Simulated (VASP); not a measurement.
NiO, 2 atoms in the cell. The structure is cubic, space group Pm-3m (No. 221). The conventional cell has a = 2.453 Å, b = 2.453 Å, c = 2.453 Å, α = 90.00°, β = 90.00°, γ = 90.00°. Ni (site symmetry m-3m) has 8 O at 2.12 Å and 6 Ni at 2.45 Å within 2.8 Å. O (site symmetry m-3m) has 8 Ni at 2.12 Å and 6 O at 2.45 Å within 2.8 Å. 

```yaml
Program: VASP 6.6.1
Task: single point
Functional: PBE
Potentials_or_basis: VASP PAW PBE potentials, release 64 (Ni, O)
Cutoff: 600 eV
k_mesh: 11 × 11 × 11
Occupations: fermi-dirac, width 0.05 eV
Spin: collinear spin, ferromagnetic start
Starting_moments: "[2.0, 0.0] μB"
Dipole_correction: no
Further_INCAR_settings: ALGO = Normal; EDIFF = 1e-06; NBANDS = 19
```

Potentials or basis: VASP PAW PBE potentials, release 64 (Ni, O).

Run with:

```bash
$ cat potpaw_PBE.64/Ni/POTCAR potpaw_PBE.64/O/POTCAR > POTCAR
$ mpirun -np 1 vasp_std > vasp.out
```

Hardware: 1 thread of Intel Xeon 8481C (shared host).

Question: Estimate the wall time of this run.

Answer: It took 37 s on 1 thread of Intel Xeon 8481C, with other jobs on the host, peak memory 0.15 GiB. Counts: scf iterations 23, k points 56.
